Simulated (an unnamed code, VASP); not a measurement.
One calculation of Pt, two programs

File POSCAR:

```
Pt
1.0
   -1.5518799051      1.5518799051      1.5518799051
    1.5518799051     -1.5518799051      1.5518799051
    1.5518799051      1.5518799051     -1.5518799051
Pt
1
Direct
    0.0000000000      0.0000000000      0.0000000000
```

File INCAR.step1:

```
ALGO = Normal
EDIFF = 1E-5
ENCUT = 520
GGA = PE
ISIF = 2
ISMEAR = -1
LASPH = True
LREAL = False
LWAVE = True
NBANDS = 11
NELM = 60
PREC = Accurate
SIGMA = 0.05
```

INCAR.step2

```
AEXX = 0.25
ALGO = Normal
EDIFF = 1E-6
ENCUT = 520
GGA = PE
ISIF = 2
ISMEAR = -1
ISTART = 1
LASPH = True
LCHARG = True
LELF = True
LHFCALC = True
LREAL = False
LVHAR = True
LWAVE = False
NBANDS = 11
NELM = 60
PREC = Accurate
PRECFOCK = Normal
SIGMA = 0.05
```

KPOINTS

```
k-points
0
Gamma
  8 8 8
```

Contents of input:

```
crystal:
  lattice:
    - [-1.5518799051, 1.5518799051, 1.5518799051]
    - [1.5518799051, -1.5518799051, 1.5518799051]
    - [1.5518799051, 1.5518799051, -1.5518799051]
  atoms:
    - { symbol: Pt, position: [0.0, 0.0, 0.0] }
hamiltonian:
  xc: pbe0
  pseudopotentials: { kind: paw }
kpoints:
  mp_grid: { grid: [8, 8, 8] }
scf:
  occupations: { method: fermi_dirac, width: 0.05 }
output:
  forces: true
  stress: true
  eigenvalues: true
  write_density: true
  write_potential: true
  elf: true
  volumetric_format: npy
```

Alike in both runs: task single point; functional PBE0; k mesh 8 × 8 × 8; occupations fermi-dirac, width 0.05 eV; no spin polarisation.

```csv
,VASP,unnamed code
version,VASP 6.6.1,unnamed code
potentials or method,"VASP PAW PBE potentials, release 64 (Pt)",unnamed-code PAW
plane-wave cutoff (eV),520,420
valence electrons in the cell,10,18
```

```csv
,VASP,unnamed code,unnamed code less VASP
gap on the k mesh at the Fermi level (eV),none,none,-
pressure (GPa),9.0,8.8,-0.11
```

A gap of «none» marks a metal or a gap that the smearing closes. VASP's potentials hold 10 valence electrons a cell and the unnamed code's 18, so a difference there can come from the potentials and not from the codes.

Neither program's run includes spin-orbit coupling.

Run times:

- unnamed code: 13 s of wall time on 1 NVIDIA H100 GPU, with 2 threads of an AMD EPYC 7R13 (Zen 3).

Each run was timed once on a shared host, so it is rough. A time includes anything else that the run computed. The unnamed code was a development build.
